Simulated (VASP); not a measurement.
# InP in VASP: single point with PBE+D3(BJ)

Aim: the single point of InP with PBE+D3(BJ).

Everything below comes from runs of VASP 6.6.1. Logs are shortened: lines on timing, memory, paths and dates and some standing lists are left out, and cuts for length are marked.

## (1) The cell of the first run

The cell holds a slab with vacuum, 4 atoms: a = 4.203 Å, b = 4.203 Å, c = 18.508 Å, α = 90.00°, β = 90.00°, γ = 120.00°.

## (2) Single point, PBE+D3(BJ) (layers slid over each other)

INCAR

```
SYSTEM = InP
PREC = Accurate ; ENCUT = 400
EDIFF = 1E-6 ; ISMEAR = 0
SIGMA = 0.05 ; LREAL = .False.
LASPH = .True. ; NELM = 120
ALGO = Normal ; ISIF = 2
LWAVE = .False. ; LCHARG = .False.
LDIPOL = .True. ; IDIPOL = 3
DIPOL = 0.5 0.5 0.378 ; GGA = PE
IVDW = 12 ; NBANDS = 26
GGA_COMPAT = .False. ; NELMDL = -8
```

KPOINTS

```
Automatic mesh
0
Gamma
  9 9 1
  0 0 0
```

POSCAR

```
InP
1.0
    4.2027845881      0.0000000000      0.0000000000
   -2.1013922941      3.6397182199      0.0000000000
    0.0000000000      0.0000000000     18.5084778349
In P
2 2
Direct
    0.3333333333      0.6666666667      0.2703754983
    0.2222222222      0.7777777778      0.5126557635
    0.6666666667      0.3333333333      0.2431318253
    0.5555555556      0.4444444444      0.4854120905
```

Potentials or basis: VASP PAW PBE potentials, release 64 (In_d, P).

Run with:

```sh
$ cat potpaw_PBE.64/In_d/POTCAR potpaw_PBE.64/P/POTCAR > POTCAR
$ mpirun -np 1 vasp_std > vasp.out
```

OUTCAR:

```text
SYSTEM = InP
   PREC = Accurate
   ENCUT = 400
   EDIFF = 1E-6
   ISMEAR = 0
   LREAL = .False.
   LASPH = .True.
   NELM = 120
   ISIF = 2
   GGA = PE
   IVDW = 12
   NELMDL = -8
 IVDW          = 12

 ion  position               nearest neighbor table
   1  0.333  0.667  0.270-   3 2.48   3 2.48   3 2.48
   2  0.222  0.778  0.513-   4 2.48   4 2.48   4 2.48
   3  0.667  0.333  0.243-   1 2.48   1 2.48   1 2.48
   4  0.556  0.444  0.485-   2 2.48   2 2.48   2 2.48

  LATTYP: Found a hexagonal cell.
 ALAT       =     4.2027845881
 C/A-ratio  =     4.4038606897

  Lattice vectors:

 A1 = (   4.2027845881,   0.0000000000,   0.0000000000)
 A2 = (  -2.1013922941,   3.6397182199,   0.0000000000)
 A3 = (   0.0000000000,   0.0000000000,  18.5084778349)

Analysis of symmetry for initial positions (statically):
=====================================================================
 Subroutine PRICEL returns:
 Original cell was already a primitive cell.

 Routine SETGRP: Setting up the symmetry group for a
 hexagonal supercell.

 Subroutine GETGRP returns: Found  2 space group operations
 (whereof  2 operations were pure point group operations)
 out of a pool of 24 trial point group operations.

The static configuration has the point symmetry C_1h.

Analysis of symmetry for dynamics (positions and initial velocities):
=====================================================================
 Subroutine PRICEL returns:
 Original cell was already a primitive cell.

 Routine SETGRP: Setting up the symmetry group for a
 hexagonal supercell.

 Subroutine GETGRP returns: Found  2 space group operations
 (whereof  2 operations were pure point group operations)
 out of a pool of 24 trial point group operations.

The dynamic configuration has the point symmetry C_1h.

 Subroutine INISYM returns: Found  2 space group operations
 (whereof  2 operations are pure point group operations),
 and found     1 'primitive' translations

----------------------------------------------------------------------------------------

                                     Primitive cell

  volume of cell :     283.1233

  direct lattice vectors                    reciprocal lattice vectors
     4.202784588  0.000000000  0.000000000     0.237937486  0.137373272  0.000000000
    -2.101392294  3.639718220  0.000000000     0.000000000  0.274746543  0.000000000
[... 93 lines left out ...]
   NFREE  =      0    steps in history (QN), initial steepest desc. (CG)
   ISIF   =      2    stress and relaxation
   ISYM   =      2    0-nonsym 1-usesym 2-fastsym
   POTIM  = 0.5000    time-step for ionic-motion
   TEBEG  =    0.0;   TEEND  =   0.0 temperature during run
   PSTRESS=    0.0 pullay stress
   NELECT =      36.0000    total number of electrons
   NUPDOWN=      -1.0000    fix difference up-down
   EMIN   =  10.00;   EMAX   =-10.00  energy-range for DOS
   EFERMI =   0.00;   METHOD = LEGACY
   ISMEAR =     0;   SIGMA  =   0.05  broadening in eV -4-tet -1-fermi 0-gaus
   EFERMI_NEDOS =   21; number of points for ismear=-14 and -15
   IALGO  =     38    algorithm
   IMIX   =      4    mixing-type and parameters
     AMIX     =   0.40;   BMIX     =  1.00
     AMIX_MAG =   1.60;   BMIX_MAG =  1.00
  volume/ion in A,a.u.               =      70.78       477.65
  Fermi-wavevector in a.u.,A,eV,Ry     =   0.823222  1.555665  9.220600  0.677695
  Thomas-Fermi vector in A             =   1.934695
   LORBIT       =      0    0 simple, 1 ext, 2 COOP (PROOUT), +10 PAW based schemes
   GGA     = PE    functional components
   LHFCALC =     F    Hartree Fock is set to
   AEXX    =    0.0000 exact exchange contribution
   IVDW    =    12    specifies the selected vdW correction
   LEPSILON=     F    determine dielectric tensor
   LRPA    =     F    only Hartree local field effects (RPA)
 non-spin polarized calculation
 Gauss-broadening in eV      SIGMA  =   0.05
  energy-cutoff  :      400.00
  volume of cell :      283.12
 maximum number of plane-waves:      5175
   NGX = 13   NGY = 13   NGZ = 61

 number of electron      35.9999996 magnetization

 dipolmoment           0.000000      0.000000     -0.166470 electrons x Angstroem

 Free energy of the ion-electron system (eV)
  ---------------------------------------------------
  ext. energy  EPLUGINS =         0.00000000
  ---------------------------------------------------
  free energy    TOTEN  =       -15.07977367 eV

  energy without entropy =      -15.07970428  energy(sigma->0) =      -15.07973898

 E-fermi :  -1.0192     XC(G=0):  -4.2136

 val. band max:       -1.1051441104   @ k =   0.3333   0.3333   0.0000
 cond. band min:      -0.9424964903   @ k =   0.0000   0.0000   0.0000
 fundamental gap:      0.1626476201
 Fermi energy:        -1.0191819834

 k-point     1 :       0.0000    0.0000    0.0000
  band No.  band energies     occupation
      1     -16.2005      2.00000
      2     -16.0616      2.00000
      3     -16.0600      2.00000
      4     -15.9630      2.00000
      5     -15.9601      2.00000
      6     -15.2333      2.00000
[... 685 lines left out ...]
     25       4.8154      0.00000
     26       5.2367      0.00000

 [... further k-points ...]

------------------------ aborting loop because EDIFF is reached ----------------------------------------

 vacuum level on the upper side and lower side of the slab       (xc-potential included)        -0.963         0.945

 Edisp (eV)   -0.68716

 E8    (eV) :    -0.3134

  FORCE on cell =-STRESS in cart. coord.  units (eV):
  Direction    XX          YY          ZZ          XY          YZ          ZX
  --------------------------------------------------------------------------------------
  -------------------------------------------------------------------------------------
  Total      -0.21822    -0.21737    -0.29480     0.00074     0.12841    -0.22240
  in kB      -1.23490    -1.23007    -1.66827     0.00418     0.72664    -1.25857
  external pressure =       -1.38 kB  Pullay stress =        0.00 kB

 VOLUME and BASIS-vectors are now :
 -----------------------------------------------------------------------------
  energy-cutoff  :      400.00
  volume of cell :      283.12
      direct lattice vectors                 reciprocal lattice vectors
     4.202784588  0.000000000  0.000000000     0.237937486  0.137373272  0.000000000
    -2.101392294  3.639718220  0.000000000     0.000000000  0.274746543  0.000000000
     0.000000000  0.000000000 18.508477835     0.000000000  0.000000000  0.054029295

 POSITION                                       TOTAL-FORCE (eV/Angst)
 -----------------------------------------------------------------------------------
     -0.00000      2.42648      5.00424         0.010768     -0.006217      0.071503
     -0.70046      2.83089      9.48848         0.013811     -0.007974      0.001035
      2.10139      1.21324      4.50000         0.041572     -0.024002     -0.006383
      1.40093      1.61765      8.98424        -0.066152      0.038193     -0.066156
 -----------------------------------------------------------------------------------
    total drift:                                0.000030     -0.000019      0.001647

  FREE ENERGIE OF THE ION-ELECTRON SYSTEM (eV)
  ---------------------------------------------------
  free  energy   TOTEN  =       -15.7669326172 eV

  energy  without entropy=      -15.7668632331  energy(sigma->0) =      -15.76689793

 vacuum level on the upper side and lower side of the slab         2.543         4.516
```

Run time: 6.1 min. Hardware: 1 thread of Intel Xeon 8481C, shared host; peak memory 0.36 GiB.

What came out:

```
Free energy                : -15.7669 eV
Largest force              : 0.101 eV/Å
Band gap on the k mesh     : 0.16 eV (least direct gap 0.37 eV)
Dispersion energy per atom : -0.172 eV
```

Forces on the atoms (eV/Å):
```
In   0.011 -0.006  0.072
In   0.014 -0.008  0.001
P    0.042 -0.024 -0.006
P   -0.066  0.038 -0.066
```

Caveat: the cell differs from its parent crystal (layers slid over each other); semilocal functionals underestimate gaps, and a narrow one can read as zero; spin-orbit coupling is left out, which moves the levels of the heavy elements.
